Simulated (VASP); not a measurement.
# CaO (P1) in VASP: single point with PBEsol

Aim: the single point of CaO with PBEsol.

Everything below comes from runs of VASP 6.6.1. Logs are shortened: lines on timing, memory, paths and dates and some standing lists are left out, and cuts for length are marked.

## Step 1: The cell of the first run

The typed cell holds 16 atoms: a = 6.774 Å, b = 6.774 Å, c = 6.774 Å, α = 60.00°, β = 60.00°, γ = 60.00°.

## Step 2: Single point, PBEsol

INCAR reads:

```
SYSTEM = CaO
PREC = Accurate ; ENCUT = 520
EDIFF = 1E-6 ; ISMEAR = -1
SIGMA = 0.026 ; LREAL = Auto
LASPH = .TRUE. ; NELM = 80
ALGO = Normal ; ISIF = 2
LWAVE = .FALSE. ; LCHARG = .FALSE.
GGA = PS ; NBANDS = 78
```

KPOINTS reads:

```
Automatic mesh
0
G
  2 2 2
  0 0 0
```

POSCAR reads:

```
CaO
1.0
    0.0000000000      4.7899360000      4.7899360000
    4.7899360000      0.0000000000      4.7899360000
    4.7899360000      4.7899360000      0.0000000000
Ca O
8 8
Direct
    0.0032963906     -0.0001706703      0.0059755496
   -0.0016415668     -0.0061217937      0.5066691914
    0.0005645169      0.5204956809     -0.0078431111
   -0.0011416645      0.4815975621      0.5015441751
    0.4984621924      0.0016822772     -0.0015983512
    0.5026436679     -0.0042092420      0.5028536916
    0.5188827158      0.4844223388     -0.0043750063
    0.4789810344      0.5161815314      0.4932908289
    0.2625955754      0.2471289804      0.2440734072
    0.2541308485      0.2529070326      0.7444311364
    0.2500286016      0.7577982253      0.2540699917
    0.2713826448      0.7439021106      0.7423354926
    0.7464410798      0.2700338794      0.2516484563
    0.7478209521      0.2446541039      0.7577498948
    0.7746696407      0.7547317960      0.2283420906
    0.7601813469      0.7552990270      0.7407944490
```

Potentials or basis: VASP PAW PBE potentials, release 64 (Ca_sv, O).

Command:

```sh
> cat potpaw_PBE.64/Ca_sv/POTCAR potpaw_PBE.64/O/POTCAR > POTCAR
> mpirun -np 1 vasp_std > vasp.out
```

OUTCAR:

```text
SYSTEM = CaO
   PREC = Accurate
   ENCUT = 520
   EDIFF = 1E-6
   ISMEAR = -1
   LREAL = Auto
   LASPH = .TRUE.
   NELM = 80
   ISIF = 2
   GGA = PS

 ion  position               nearest neighbor table
   1  0.003  1.000  0.006-  15 2.27  11 2.37  14 2.41  10 2.41  13 2.47  12 2.49
   2  0.998  0.994  0.507-  16 2.28  11 2.34  14 2.40  13 2.43  12 2.44   9 2.48
   3  0.001  0.520  0.992-  15 2.25  16 2.36  12 2.37  13 2.42   9 2.46  10 2.47
   4  0.999  0.482  0.502-  14 2.34   9 2.36  10 2.39  15 2.39  16 2.46  11 2.53
   5  0.498  0.002  0.998-   9 2.35  14 2.36  11 2.36  10 2.39  16 2.42  15 2.43
   6  0.503  0.996  0.503-  12 2.32  16 2.37  10 2.39   9 2.39  15 2.47  13 2.48
[... 8 lines left out ...]
  15  0.775  0.755  0.228-   3 2.25   1 2.27   4 2.39   5 2.43   6 2.47   8 2.57
  16  0.760  0.755  0.741-   2 2.28   3 2.36   6 2.37   5 2.42   7 2.46   4 2.46

  LATTYP: Found a face centered cubic cell.
 ALAT       =     9.5798720000

  Lattice vectors:

 A1 = (   0.0000000000,   4.7899360000,   4.7899360000)
 A2 = (   4.7899360000,   0.0000000000,   4.7899360000)
 A3 = (   4.7899360000,   4.7899360000,   0.0000000000)

Analysis of symmetry for initial positions (statically):
=====================================================================
 Subroutine PRICEL returns:
 Original cell was already a primitive cell.

 Routine SETGRP: Setting up the symmetry group for a
 face centered cubic supercell.

 Subroutine GETGRP returns: Found  1 space group operations
 (whereof  1 operations were pure point group operations)
 out of a pool of 48 trial point group operations.

The static configuration has the point symmetry C_1 .

Analysis of symmetry for dynamics (positions and initial velocities):
=====================================================================
 Subroutine PRICEL returns:
 Original cell was already a primitive cell.

 Routine SETGRP: Setting up the symmetry group for a
 face centered cubic supercell.

 Subroutine GETGRP returns: Found  1 space group operations
 (whereof  1 operations were pure point group operations)
 out of a pool of 48 trial point group operations.

The dynamic configuration has the point symmetry C_1 .

 Subroutine INISYM returns: Found  1 space group operations
 (whereof  1 operations are pure point group operations),
 and found     1 'primitive' translations

----------------------------------------------------------------------------------------

                                     Primitive cell

  volume of cell :     219.7957

  direct lattice vectors                    reciprocal lattice vectors
     0.000000000  4.789936000  4.789936000    -0.104385528  0.104385528  0.104385528
     4.789936000  0.000000000  4.789936000     0.104385528 -0.104385528  0.104385528
     4.789936000  4.789936000  0.000000000     0.104385528  0.104385528 -0.104385528

  length of vectors
     6.773992454  6.773992454  6.773992454     0.180801039  0.180801039  0.180801039

  position of ions in fractional coordinates (direct lattice)
     0.003296391  0.999829330  0.005975550
     0.998358433  0.993878206  0.506669191
     0.000564517  0.520495681  0.992156889
     0.998858336  0.481597562  0.501544175
     0.498462192  0.001682277  0.998401649
     0.502643668  0.995790758  0.502853692
[... 8 lines left out ...]
     0.774669641  0.754731796  0.228342091
     0.760181347  0.755299027  0.740794449

  ion indices of the primitive-cell ions
   primitive index   ion index
                 1           1
                 2           2
                 3           3
                 4           4
                 5           5
                 6           6
[... 8 lines left out ...]
                15          15
                16          16

----------------------------------------------------------------------------------------

 KPOINTS: Automatic mesh

Automatic generation of k-mesh.
 Grid dimensions read from file:
 generate k-points for:    2    2    2

 Generating k-lattice:

  Cartesian coordinates                     Fractional coordinates (reciprocal lattice)
    -0.052192764  0.052192764  0.052192764     0.500000000  0.000000000  0.000000000
     0.052192764 -0.052192764  0.052192764     0.000000000  0.500000000  0.000000000
     0.052192764  0.052192764 -0.052192764     0.000000000  0.000000000  0.500000000

  Length of vectors
     0.090400519  0.090400519  0.090400519

  Shift w.r.t. Gamma in fractional coordinates (k-lattice)
     0.000000000  0.000000000  0.000000000

 Subroutine IBZKPT returns following result:
 ===========================================

 Found      8 irreducible k-points:

 Following reciprocal coordinates:
            Coordinates               Weight
  0.000000  0.000000  0.000000      1.000000
  0.500000  0.000000  0.000000      1.000000
  0.000000  0.500000  0.000000      1.000000
  0.000000  0.000000  0.500000      1.000000
  0.500000  0.500000  0.500000      1.000000
  0.500000  0.500000  0.000000      1.000000
  0.000000  0.500000  0.500000      1.000000
  0.500000  0.000000  0.500000      1.000000
   k-points           NKPTS =      8   k-points in BZ     NKDIM =      8   number of bands    NBANDS=     78
   number of dos      NEDOS =    301   number of ions     NIONS =     16
   total plane-waves  NPLWV = 125000
   dimension x,y,z NGX =    50 NGY =   50 NGZ =   50
   dimension x,y,z NGXF=   100 NGYF=  100 NGZF=  100
   ions per type =               8   8
   NGX,Y,Z   is equivalent  to a cutoff of  12.27, 12.27, 12.27 a.u.
   NGXF,Y,Z  is equivalent  to a cutoff of  24.54, 24.54, 24.54 a.u.
 SYSTEM =  CaO
   PREC   = accura    normal or accurate (medium, high low for compatibility)
   ISTART =      0    job   : 0-new  1-cont  2-samecut
   ICHARG =      2    charge: 1-file 2-atom 10-const
   ISPIN  =      1    spin polarized calculation?
   LNONCOLLINEAR =      F non collinear calculations
   LSORBIT =      F    spin-orbit coupling
   LASPH  =      T    aspherical Exc in radial PAW
   ENCUT  =  520.0 eV  38.22 Ry    6.18 a.u.  12.60 12.60 12.60*2*pi/ulx,y,z
   NELM   =     80;   NELMIN=  2; NELMDL= -5     # of ELM steps
   EDIFF  = 0.1E-05   stopping-criterion for ELM
   LREAL  =      T    real-space projection
   EDIFFG = 0.1E-04   stopping-criterion for IOM
   NSW    =      0    number of steps for IOM
   IBRION =     -1    ionic relax: 0-MD 1-quasi-New 2-CG
   NFREE  =      0    steps in history (QN), initial steepest desc. (CG)
   ISIF   =      2    stress and relaxation
   ISYM   =      2    0-nonsym 1-usesym 2-fastsym
   POTIM  = 0.5000    time-step for ionic-motion
   TEBEG  =    0.0;   TEEND  =   0.0 temperature during run
   PSTRESS=    0.0 pullay stress
   NELECT =     128.0000    total number of electrons
   NUPDOWN=      -1.0000    fix difference up-down
   EMIN   =  10.00;   EMAX   =-10.00  energy-range for DOS
   EFERMI =   0.00;   METHOD = LEGACY
   ISMEAR =    -1;   SIGMA  =   0.03  broadening in eV -4-tet -1-fermi 0-gaus
   EFERMI_NEDOS =   21; number of points for ismear=-14 and -15
   IALGO  =     38    algorithm
   IMIX   =      4    mixing-type and parameters
     AMIX     =   0.40;   BMIX     =  1.00
     AMIX_MAG =   1.60;   BMIX_MAG =  1.00
  volume/ion in A,a.u.               =      13.74        92.70
  Fermi-wavevector in a.u.,A,eV,Ry     =   1.367115  2.583473 25.429343  1.869004
  Thomas-Fermi vector in A             =   2.493196
   LORBIT       =      0    0 simple, 1 ext, 2 COOP (PROOUT), +10 PAW based schemes
   GGA     = PS    functional components
   LHFCALC =     F    Hartree Fock is set to
   AEXX    =    0.0000 exact exchange contribution
   IVDW    =     0    specifies the selected vdW correction
   LEPSILON=     F    determine dielectric tensor
   LRPA    =     F    only Hartree local field effects (RPA)
 non-spin polarized calculation
  energy-cutoff  :      520.00
  volume of cell :      219.80
 maximum number of plane-waves:      5961
   NGX = 25   NGY = 25   NGZ = 25

 number of electron     128.0000004 magnetization

 Free energy of the ion-electron system (eV)
  ---------------------------------------------------
  ext. energy  EPLUGINS =         0.00000000
  ---------------------------------------------------
  free energy    TOTEN  =      -106.86775185 eV

  energy without entropy =     -106.86775185  energy(sigma->0) =     -106.86775185

 E-fermi :   2.8916     XC(G=0): -10.7792

 val. band max:        2.2371561454   @ k =   0.0000   0.0000   0.0000
 cond. band min:       5.8166260743   @ k =   0.0000   0.0000   0.0000
 fundamental gap:      3.5794699289
 Fermi energy:         2.8916274345

 k-point     1 :       0.0000    0.0000    0.0000
  band No.  band energies     occupation
      1     -35.1417      2.00000
      2     -35.0609      2.00000
      3     -35.0248      2.00000
      4     -34.9919      2.00000
      5     -34.9515      2.00000
      6     -34.9024      2.00000
[... 68 lines left out ...]
     75       9.3520      0.00000
     76       9.9192      0.00000

 k-point     2 :       0.5000    0.0000    0.0000
  band No.  band energies     occupation
      1     -35.1243      2.00000
      2     -35.0504      2.00000
      3     -35.0424      2.00000
      4     -34.9914      2.00000
      5     -34.9499      2.00000
      6     -34.9025      2.00000
[... 68 lines left out ...]
     75       9.3955      0.00000
     76       9.4260      0.00000

 k-point     3 :       0.0000    0.5000    0.0000
  band No.  band energies     occupation
      1     -35.1183      2.00000
      2     -35.0743      2.00000
      3     -35.0234      2.00000
      4     -34.9900      2.00000
      5     -34.9524      2.00000
      6     -34.9020      2.00000
[... 68 lines left out ...]
     75       9.3712      0.00000
     76       9.4228      0.00000

 k-point     4 :       0.0000    0.0000    0.5000
  band No.  band energies     occupation
      1     -35.1230      2.00000
      2     -35.0532      2.00000
      3     -35.0413      2.00000
      4     -34.9910      2.00000
      5     -34.9529      2.00000
      6     -34.9056      2.00000
[... 68 lines left out ...]
     75       9.3781      0.00000
     76       9.4356      0.00000

 k-point     5 :       0.5000    0.5000    0.5000
  band No.  band energies     occupation
      1     -35.1270      2.00000
      2     -35.0517      2.00000
      3     -35.0233      2.00000
      4     -35.0100      2.00000
      5     -34.9400      2.00000
      6     -34.9188      2.00000
[... 68 lines left out ...]
     75       9.3678      0.00000
     76       9.4677      0.00000

 k-point     6 :       0.5000    0.5000    0.0000
  band No.  band energies     occupation
      1     -35.1186      2.00000
      2     -35.0522      2.00000
      3     -35.0386      2.00000
      4     -34.9937      2.00000
      5     -34.9457      2.00000
      6     -34.9217      2.00000
[... 68 lines left out ...]
     75       8.9007      0.00000
     76       8.9120      0.00000

 k-point     7 :       0.0000    0.5000    0.5000
  band No.  band energies     occupation
      1     -35.1184      2.00000
      2     -35.0514      2.00000
      3     -35.0397      2.00000
      4     -34.9946      2.00000
      5     -34.9496      2.00000
      6     -34.9075      2.00000
[... 68 lines left out ...]
     75       8.8514      0.00000
     76       8.8904      0.00000

 k-point     8 :       0.5000    0.0000    0.5000
  band No.  band energies     occupation
      1     -35.1177      2.00000
      2     -35.0616      2.00000
      3     -35.0253      2.00000
      4     -34.9993      2.00000
      5     -34.9509      2.00000
      6     -34.9074      2.00000
[... 68 lines left out ...]
     75       8.8374      0.00000
     76       8.9108      0.00000
 [bands above 76 left out]

------------------------ aborting loop because EDIFF is reached ----------------------------------------

  FORCE on cell =-STRESS in cart. coord.  units (eV):
  Direction    XX          YY          ZZ          XY          YZ          ZX
  --------------------------------------------------------------------------------------
  -------------------------------------------------------------------------------------
  Total        0.0980545     -0.5230416      0.0328634      0.0220302     -0.1632290     -0.0332712
  in kB        0.7147578     -3.8126566      0.2395541      0.1605871     -1.1898403     -0.2425268
  external PRESSURE =      -0.9527816 kB  Pullay stress =       0.0000000 kB

 VOLUME and BASIS-vectors are now :
 -----------------------------------------------------------------------------
  energy-cutoff  :      520.00
  volume of cell :      219.80
      direct lattice vectors                 reciprocal lattice vectors
     0.000000000  4.789936000  4.789936000    -0.104385528  0.104385528  0.104385528
     4.789936000  0.000000000  4.789936000     0.104385528 -0.104385528  0.104385528
     4.789936000  4.789936000  0.000000000     0.104385528  0.104385528 -0.104385528

 POSITION                                       TOTAL-FORCE (eV/Angst)
 -----------------------------------------------------------------------------------
      4.81774      0.04441      4.80491        -0.009321      0.121132      0.250234
      7.18753      7.20899      9.54269         0.120270     -0.488485      0.454967
      7.24551      4.75507      2.49584        -0.558242      0.419657     -0.558353
      4.70919      7.18683      7.09129         0.244934     -0.083265      0.594274
      4.79034      7.16988      2.39566         0.055116     -0.069128      0.169499
      7.17841      4.81627      7.17741        -0.025255     -0.015437      0.352747
[... 8 lines left out ...]
      4.70886      4.80436      7.32574         0.599237     -0.014115     -0.560887
      7.16619      7.18958      7.25905        -0.083051      0.001515     -0.384237
 -----------------------------------------------------------------------------------
    total drift:                               -0.000795      0.003759      0.000961

  FREE ENERGIE OF THE ION-ELECTRON SYSTEM (eV)
  ---------------------------------------------------
  free  energy   TOTEN  =      -106.8677518529 eV

  energy  without entropy=     -106.8677518529  energy(sigma->0) =     -106.86775185
```

It took 7.9 min on 1 thread of AMD EPYC 7R43 (Zen 3), shared host; peak memory 0.34 GiB.

Results:

```yaml
Free_energy: -106.8678 eV
Pressure: -0.1 GPa
Largest_force: 1.085 eV/Å
Band_gap_on_the_k_mesh: 3.58 eV
```

Forces on the atoms (eV/Å):
```
Ca  -0.009  0.121  0.250
Ca   0.120 -0.488  0.455
Ca  -0.558  0.420 -0.558
Ca   0.245 -0.083  0.594
Ca   0.055 -0.069  0.169
Ca  -0.025 -0.015  0.353
Ca   0.586 -0.325 -0.022
Ca  -0.587  0.904  0.123
O    0.213  0.014 -0.161
O   -0.022 -0.107 -0.197
O   -0.244 -0.321 -0.130
O    0.495 -0.282 -0.105
O   -0.579  0.151 -0.174
O   -0.206  0.093  0.348
O    0.599 -0.014 -0.561
O   -0.083  0.002 -0.384
```

Stress tensor (GPa, compression positive):
```
 0.07  0.02 -0.02
 0.02 -0.38 -0.12
-0.02 -0.12  0.02
```

Caveat: the k points lie up to 0.57 Å⁻¹ apart; the atoms stand as in a frame of molecular dynamics; the PAW data sets were made with another functional, which shifts forces and pressure a little. A hybrid or GW would open this gap; PBEsol tends to underestimate it.
